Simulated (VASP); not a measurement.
## GaH3C3O6: single point with r2SCAN

Crystal: GaH3C3O6.

```
Ga O C H
1.0
     5.09683    2.94266    1.30777
    -5.09683    2.94266    1.30777
     0.00000   -5.88531    1.30777
Ga O C H
1 6 3 3
Direct
  0.15380 0.15380 0.15380
  0.74150 0.48710 0.74150
  0.74150 0.74150 0.48710
  0.48710 0.74150 0.74150
  0.03540 0.44070 0.03540
  0.03540 0.03540 0.44070
  0.44070 0.03540 0.03540
  0.76880 0.30940 0.76880
  0.76880 0.76880 0.30940
  0.30940 0.76880 0.76880
  0.55600 0.04500 0.55600
  0.55600 0.55600 0.04500
  0.04500 0.55600 0.55600
```

```yaml
Program: VASP 6.6.1
Task: single point
Functional: r2SCAN
Potentials_or_basis: VASP PAW PBE potentials, release 64 (Ga_d, O, C, H)
Cutoff: 660 eV
k_mesh: 7 × 7 × 7
Occupations: fermi-dirac, width 0.1 eV
Spin: no spin polarisation
```

```
Pressure               : 20.8 GPa
Largest force          : 7.978 eV/Å
Band gap on the k mesh : 0.74 eV (least direct gap 1.42 eV)
```

Forces on the atoms (eV/Å):
```
Ga   0.000  0.000 -0.013
O   -4.720  2.725  0.496
O    0.000 -5.450  0.496
O    4.720  2.725  0.496
O    4.777 -2.758  5.764
O    0.000  5.516  5.764
O   -4.777 -2.758  5.764
C   -1.710  0.987  0.734
C    0.000 -1.974  0.734
C    1.710  0.987  0.734
H    1.952 -1.127 -6.990
H    0.000  2.254 -6.990
H   -1.952 -1.127 -6.990
```

Stress tensor (GPa, compression positive):
```
12.97  0.00  0.00
 0.00 12.97  0.00
 0.00  0.00 36.32
```

Levels at points of the mesh, in eV from the valence-band top:
| k point | band 28 | band 29 | band 30 | band 31 | band 32 | band 33 | band 34 | band 35 | band 36 | band 37 |
| --- | --- | --- | --- | --- | --- | --- | --- | --- | --- | --- |
| (0.00, 0.00, 0.00) | -1.54 | -1.38 | -0.86 | -0.86 | -0.69 | 0.74 | 6.32 | 6.32 | 6.80 | 8.35 |

Run time: 41 min on 1 thread of Intel(R) Xeon(R) Platinum 8259CL CPU @ 2.50GHz (Skylake/Cascade Lake), with other jobs on the host, peak memory 0.62 GiB.

Caveat: the stress differs along the axes, from 13 to 36 GPa; semilocal functionals underestimate gaps, and a narrow one can read as zero; the PAW data sets were made with another functional, which shifts forces and pressure a little. A k mesh can miss the band edges.
